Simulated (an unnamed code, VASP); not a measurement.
# Sn2Te3Se in VASP and in the unnamed code

INCAR

```
ALGO = Normal ; EDIFF = 1E-6
EDIFFG = -0.01 ; ENCUT = 600
GGA = PE ; IBRION = 2
ISIF = 3 ; ISMEAR = 0
LASPH = T ; LCHARG = F
LREAL = F ; LWAVE = F
NELM = 60 ; NSW = 100
PREC = Accurate ; SIGMA = 0.1
```

KPOINTS

```
k-points
0
Gamma
  12 12 4
```

The input POSCAR:

```
Sn2Te3Se
1.0
    4.7936443900      0.0000000000      0.0000000000
   -2.3968222000      4.1514178200      0.0000000000
    0.0000000000      0.0000000000     10.0953369700
Sn Te Se
2 3 1
Direct
    0.3333333300      0.6666666700      0.2462391900
    0.3333333300      0.6666666700      0.7537608100
    0.6666666700      0.3333333300      0.5000000000
    0.0000000000      0.0000000000      0.0000000000
    0.0000000000      0.0000000000      0.5000000000
    0.6666666700      0.3333333300      0.0000000000
```

Input for the unnamed code:

```yaml
crystal:
  lattice:
    - [4.79364439, 0.0, 0.0]
    - [-2.3968222, 4.15141782, 0.0]
    - [0.0, 0.0, 10.09533697]
  atoms:
    - { symbol: Sn, position: [0.33333333, 0.66666667, 0.24623919] }
    - { symbol: Sn, position: [0.33333333, 0.66666667, 0.75376081] }
    - { symbol: Te, position: [0.66666667, 0.33333333, 0.5] }
    - { symbol: Te, position: [0.0, 0.0, 0.0] }
    - { symbol: Te, position: [0.0, 0.0, 0.5] }
    - { symbol: Se, position: [0.66666667, 0.33333333, 0.0] }
basis:
  ecutwfc: 420
kpoints:
  mp_grid: { grid: [12, 12, 4] }
hamiltonian:
  xc: pbe
scf:
  occupations: { method: gaussian, width: 0.1 }
output:
  forces: true
  stress: true
  eigenvalues: true
relax:
  adjacent_minimum: "off"
  f_tol: 0.01
  max_steps: 80
  cell: { stress_tol: 0.05 }
```

Change from the starting cell: species swapped into the La2CuSi3 type (P-6m2, No. 187).

Alike in both runs: task relaxation of cell and atoms; functional PBE; k mesh 12 × 12 × 4; occupations gaussian, width 0.1 eV; no spin polarisation.

|  | VASP | unnamed code |
| --- | --- | --- |
| version | VASP 6.6.1 | unnamed code |
| potentials or method | VASP PAW PBE potentials, release 64 (Sn_d, Te, Se) | scalar-relativistic, plane waves, PAW |
| plane-wave cutoff (eV) | 600 | 420 |
| valence electrons in the cell | 52 | 92 |

|  | VASP | unnamed code | unnamed code less VASP |
| --- | --- | --- | --- |
| gap on the k mesh at the Fermi level, each at its own relaxed structure (eV) | none | none | - |
| relaxed volume (Å³/atom) | 28.98 | 29.31 | +0.333 |
| relaxed length of the cell vector where the two differ most in proportion (Å) | 6.005 | 7.393 | +1.3883 |

A gap of «none» marks a metal or a gap that the smearing closes. One of these differences is far larger than is usual between the two programs; its cause wasn't traced. VASP's potentials hold 52 valence electrons a cell and the unnamed code's 92, so a difference there can come from the potentials and not from the codes.

Neither program's run includes spin-orbit coupling.

Time and hardware:

- unnamed code: 13 min of wall time on 1 thread of an Intel Xeon at 2.7 GHz, started by `dft run input.yaml --threads 1 --pin off --max-ram 2560MiB --backend cpu --events-out ev --progress --plain --runs-dir out`.

Each time is that of a single run on a host shared with other jobs, which can slow it. The unnamed code's time covers its whole relaxation, of 12 steps. The unnamed code was a development build.
